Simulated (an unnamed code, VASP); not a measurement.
# TiAl in VASP and in the unnamed code

```
CELL_PARAMETERS angstrom
3.18091 -0.07599 -0.07599
-0.07599 3.18091 -0.07599
-0.07599 -0.07599 3.18091
ATOMIC_POSITIONS crystal
Ti 0.00000 0.00000 0.00000
Al 0.50000 0.50000 0.50000
```

Alike in both runs: task single point; functional PBEsol; k mesh 16 × 16 × 16; occupations gaussian, width 0.15 eV; no spin polarisation.

```csv
,VASP,unnamed code
version,VASP 6.6.1,unnamed code
potentials or method,"VASP PAW PBE potentials, release 64 (Ti_sv, Al)","scalar-relativistic, plane waves, PAW"
plane-wave cutoff (eV),520,420
valence electrons in the cell,15,15
```

```csv
,VASP,unnamed code,unnamed code less VASP
gap on the k mesh at the Fermi level (eV),none,none,-
pressure (GPa),-1.6,-1.7,-0.06
"traceless stress, the component that is largest in VASP (GPa)",4.72,4.72,-0.001
```

VASP's potentials were made for PBE, not for PBEsol. A gap of «none» marks a metal or a gap that the smearing closes.

Time and hardware:

- unnamed code: 5.5 s of wall time on 1 thread of an Intel Xeon Platinum 8488C (Sapphire Rapids), started by `dft run input.yaml --threads 1 --pin off --max-ram 2560MiB --backend cpu --events-out ev --progress --plain --runs-dir out`.

Each run was timed once on a shared host, so it is rough. A run may also have computed things that aren't shown. The unnamed code was a development build.
